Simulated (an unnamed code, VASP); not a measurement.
# One calculation of Al, two programs

```
CELL_PARAMETERS angstrom
2.02081 2.02081 0.00000
-2.02081 2.02081 0.00000
0.00000 0.00000 3.85975
ATOMIC_POSITIONS crystal
Al 0.00000 0.00000 0.00000
Al 0.50000 0.50000 0.50000
```

Change from the starting cell: strain along c alone, the other axes held, atoms relaxed: -4.5 %.

Alike in both runs: task single point; functional PBE; k mesh 18 × 18 × 14; occupations gaussian, width 0.1 eV; no spin polarisation.

|  | VASP | unnamed code |
| --- | --- | --- |
| version | VASP 6.6.1 | unnamed code |
| potentials or method | VASP PAW PBE potentials, release 64 (Al) | scalar-relativistic, plane waves, PAW |
| plane-wave cutoff (eV) | 520 | 420 |
| valence electrons in the cell | 6 | 6 |

|  | VASP | unnamed code | unnamed code less VASP |
| --- | --- | --- | --- |
| gap on the k mesh at the Fermi level (eV) | none | none | - |
| pressure (GPa) | 4.1 | 4.1 | +0.04 |
| traceless stress, the component that is largest in VASP (GPa) | 1.12 | 1.12 | 0.000 |

A gap of «none» marks a metal or a gap that the smearing closes. The functional is the same, so the differences come from potentials, cutoffs and numerics.

Time and hardware:

- unnamed code: 6 s of wall time on 1 thread of an Arm Neoverse V1, started by `dft run input.yaml --threads 1 --pin off --max-ram 2560MiB --backend cpu --events-out ev --progress --plain --runs-dir out`.

Each time is that of a single run on a shared host, so it is rough. A time includes anything else that the run computed. The unnamed code was a development build. These times show the scale of the cost.
